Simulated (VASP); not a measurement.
# CaO in VASP: single point with PBE+D3(BJ)

Aim: the single point of CaO with PBE+D3(BJ).

Everything below comes from runs of VASP 6.6.1. Logs are shortened: lines on timing, memory, paths and dates and some standing lists are left out, and cuts for length are marked.

**1. The cell of the first run**

The cell holds a slab with vacuum, 4 atoms: a = 3.416 Å, b = 3.416 Å, c = 19.792 Å, α = 90.00°, β = 90.00°, γ = 120.00°.

**2. Single point, PBE+D3(BJ)**

Input file INCAR:

```
SYSTEM = CaO
PREC = Accurate
ENCUT = 520
EDIFF = 1E-6
ISMEAR = 0
SIGMA = 0.05
LREAL = .False.
LASPH = .True.
NELM = 120
ALGO = Normal
ISIF = 2
LWAVE = .False.
LCHARG = .False.
LDIPOL = .True.
IDIPOL = 3
DIPOL = 0.5 0.5 0.316
GGA = PE
IVDW = 12
NBANDS = 24
GGA_COMPAT = .False.
NELMDL = -8
```

Input file KPOINTS:

```
Automatic mesh
0
Gamma
  11 11 1
  0 0 0
```

Input file POSCAR:

```
CaO
1.0
    3.4159757683      0.0000000000      0.0000000000
   -1.7079878841      2.9583217940      0.0000000000
    0.0000000000      0.0000000000     19.7917420510
O Ca
2 2
Direct
    0.3333333333      0.6666666667      0.2021044934
    0.0000000000      0.0000000000      0.3683882805
    0.6666666667      0.3333333333      0.2725665206
    0.3333333333      0.6666666667      0.4189495816
```

Potentials or basis: VASP PAW PBE potentials, release 64 (O, Ca_sv).

The run is started by

```console
cat potpaw_PBE.64/O/POTCAR potpaw_PBE.64/Ca_sv/POTCAR > POTCAR
mpirun -np 1 vasp_std > vasp.out
```

OUTCAR:

```text
SYSTEM = CaO
   PREC = Accurate
   ENCUT = 520
   EDIFF = 1E-6
   ISMEAR = 0
   LREAL = .False.
   LASPH = .True.
   NELM = 120
   ISIF = 2
   GGA = PE
   IVDW = 12
   NELMDL = -8
 IVDW          = 12

 ion  position               nearest neighbor table
   1  0.333  0.667  0.202-   3 2.42   3 2.42   3 2.42
   2  0.000  0.000  0.368-   4 2.21   4 2.21   4 2.21
   3  0.667  0.333  0.273-   1 2.42   1 2.42   1 2.42
   4  0.333  0.667  0.419-   2 2.21   2 2.21   2 2.21

  LATTYP: Found a hexagonal cell.
 ALAT       =     3.4159757683
 C/A-ratio  =     5.7938765944

  Lattice vectors:

 A1 = (   3.4159757683,   0.0000000000,   0.0000000000)
 A2 = (  -1.7079878841,   2.9583217940,   0.0000000000)
 A3 = (   0.0000000000,   0.0000000000,  19.7917420510)

Analysis of symmetry for initial positions (statically):
=====================================================================
 Subroutine PRICEL returns:
 Original cell was already a primitive cell.

 Routine SETGRP: Setting up the symmetry group for a
 hexagonal supercell.

 Subroutine GETGRP returns: Found  6 space group operations
 (whereof  6 operations were pure point group operations)
 out of a pool of 24 trial point group operations.

The static configuration has the point symmetry C_3v.

Analysis of symmetry for dynamics (positions and initial velocities):
=====================================================================
 Subroutine PRICEL returns:
 Original cell was already a primitive cell.

 Routine SETGRP: Setting up the symmetry group for a
 hexagonal supercell.

 Subroutine GETGRP returns: Found  6 space group operations
 (whereof  6 operations were pure point group operations)
 out of a pool of 24 trial point group operations.

The dynamic configuration has the point symmetry C_3v.

 Subroutine INISYM returns: Found  6 space group operations
 (whereof  6 operations are pure point group operations),
 and found     1 'primitive' translations

----------------------------------------------------------------------------------------

                                     Primitive cell

  volume of cell :     200.0065

  direct lattice vectors                    reciprocal lattice vectors
     3.415975768  0.000000000  0.000000000     0.292742123  0.169014744  0.000000000
    -1.707987884  2.958321794  0.000000000     0.000000000  0.338029488  0.000000000
[... 85 lines left out ...]
   NFREE  =      0    steps in history (QN), initial steepest desc. (CG)
   ISIF   =      2    stress and relaxation
   ISYM   =      2    0-nonsym 1-usesym 2-fastsym
   POTIM  = 0.5000    time-step for ionic-motion
   TEBEG  =    0.0;   TEEND  =   0.0 temperature during run
   PSTRESS=    0.0 pullay stress
   NELECT =      32.0000    total number of electrons
   NUPDOWN=      -1.0000    fix difference up-down
   EMIN   =  10.00;   EMAX   =-10.00  energy-range for DOS
   EFERMI =   0.00;   METHOD = LEGACY
   ISMEAR =     0;   SIGMA  =   0.05  broadening in eV -4-tet -1-fermi 0-gaus
   EFERMI_NEDOS =   21; number of points for ismear=-14 and -15
   IALGO  =     38    algorithm
   IMIX   =      4    mixing-type and parameters
     AMIX     =   0.40;   BMIX     =  1.00
     AMIX_MAG =   1.60;   BMIX_MAG =  1.00
  volume/ion in A,a.u.               =      50.00       337.43
  Fermi-wavevector in a.u.,A,eV,Ry     =   0.888744  1.679483 10.746781  0.789866
  Thomas-Fermi vector in A             =   2.010214
   LORBIT       =      0    0 simple, 1 ext, 2 COOP (PROOUT), +10 PAW based schemes
   GGA     = PE    functional components
   LHFCALC =     F    Hartree Fock is set to
   AEXX    =    0.0000 exact exchange contribution
   IVDW    =    12    specifies the selected vdW correction
   LEPSILON=     F    determine dielectric tensor
   LRPA    =     F    only Hartree local field effects (RPA)
 non-spin polarized calculation
 Gauss-broadening in eV      SIGMA  =   0.05
  energy-cutoff  :      520.00
  volume of cell :      200.01
 maximum number of plane-waves:      5431
 NGX is ok and might be reduce to    28

 dipolmoment           0.000000      0.000000      0.060586 electrons x Angstroem

 number of electron      32.0000000 magnetization

 dipolmoment           0.000000      0.000000     -0.312265 electrons x Angstroem

 Free energy of the ion-electron system (eV)
  ---------------------------------------------------
  ext. energy  EPLUGINS =         0.00000000
  ---------------------------------------------------
  free energy    TOTEN  =       -20.61703008 eV

  energy without entropy =      -20.60617595  energy(sigma->0) =      -20.61160301

 E-fermi :  -3.3771     XC(G=0):  -4.0060

 val. band max:       -3.4038928270   @ k =   0.3636   0.0000   0.0000
 cond. band min:      -3.3718894636   @ k =   0.2727  -0.0000   0.0000
 fundamental gap:      0.0320033634
 Fermi energy:        -3.3770846433

 k-point     1 :       0.0000    0.0000    0.0000
  band No.  band energies     occupation
      1     -44.5437      2.00000
      2     -42.6951      2.00000
      3     -25.8945      2.00000
      4     -25.3999      2.00000
      5     -25.3999      2.00000
      6     -23.8210      2.00000
[... 421 lines left out ...]
     23       2.5870      0.00000
     24       3.0960      0.00000

------------------------ aborting loop because EDIFF is reached ----------------------------------------

 vacuum level on the upper side and lower side of the slab       (xc-potential included)        -2.894         2.616

 Edisp (eV)   -0.61982

 E8    (eV) :    -0.2911

  FORCE on cell =-STRESS in cart. coord.  units (eV):
  Direction    XX          YY          ZZ          XY          YZ          ZX
  --------------------------------------------------------------------------------------
  -------------------------------------------------------------------------------------
  Total       1.09675     1.09675    -4.64544     0.00000     0.00000    -0.00000
  in kB       8.78563     8.78563   -37.21284     0.00000     0.00000    -0.00000
  external pressure =       -6.55 kB  Pullay stress =        0.00 kB

 VOLUME and BASIS-vectors are now :
 -----------------------------------------------------------------------------
  energy-cutoff  :      520.00
  volume of cell :      200.01
      direct lattice vectors                 reciprocal lattice vectors
     3.415975768  0.000000000  0.000000000     0.292742123  0.169014744  0.000000000
    -1.707987884  2.958321794  0.000000000     0.000000000  0.338029488  0.000000000
     0.000000000  0.000000000 19.791742051     0.000000000  0.000000000  0.050526123

 POSITION                                       TOTAL-FORCE (eV/Angst)
 -----------------------------------------------------------------------------------
     -0.00000      1.97221      4.00000         0.000000     -0.000000      3.233350
      0.00000      0.00000      7.29105        -0.000000     -0.000000     -0.124668
      1.70799      0.98611      5.39457        -0.000000      0.000000     -3.150470
     -0.00000      1.97221      8.29174         0.000000     -0.000000      0.041788
 -----------------------------------------------------------------------------------
    total drift:                                0.000000      0.000000     -0.000570

  FREE ENERGIE OF THE ION-ELECTRON SYSTEM (eV)
  ---------------------------------------------------
  free  energy   TOTEN  =       -21.2368455478 eV

  energy  without entropy=      -21.2259914154  energy(sigma->0) =      -21.23141848

 vacuum level on the upper side and lower side of the slab         0.296         6.029
```

stdout:

```text
POSCAR found type information on POSCAR O Ca
 POSCAR found :  2 types and       4 ions
 scaLAPACK will be used
 LDA part: xc-table for (Slater+PW92), standard interpolation
 POSCAR, INCAR and KPOINTS ok, starting setup
 FFT: planning ... GRIDC
 FFT: planning ... GRID_SOFT
 FFT: planning ... GRID
 WAVECAR not read
 entering main loop
```

Run time: 2.5 min. Hardware: 1 thread of Intel Xeon Platinum 8259CL at 2.50GHz (Skylake/Cascade Lake), shared host; peak memory 0.36 GiB.

What came out:

| Property | Result |
| --- | --- |
| Free energy | -21.2368 eV |
| Largest force | 3.233 eV/Å |
| Band gap on the k mesh | zero (bands 16 and 17 overlap by 0.05 eV) |
| Dispersion energy per atom | -0.155 eV |

Forces on the atoms (eV/Å):
```
O    0.000  0.000  3.233
O    0.000  0.000 -0.125
Ca   0.000  0.000 -3.150
Ca   0.000  0.000  0.042
```

The gap in the log of VASP goes by the Fermi energy; the results here count the filled bands.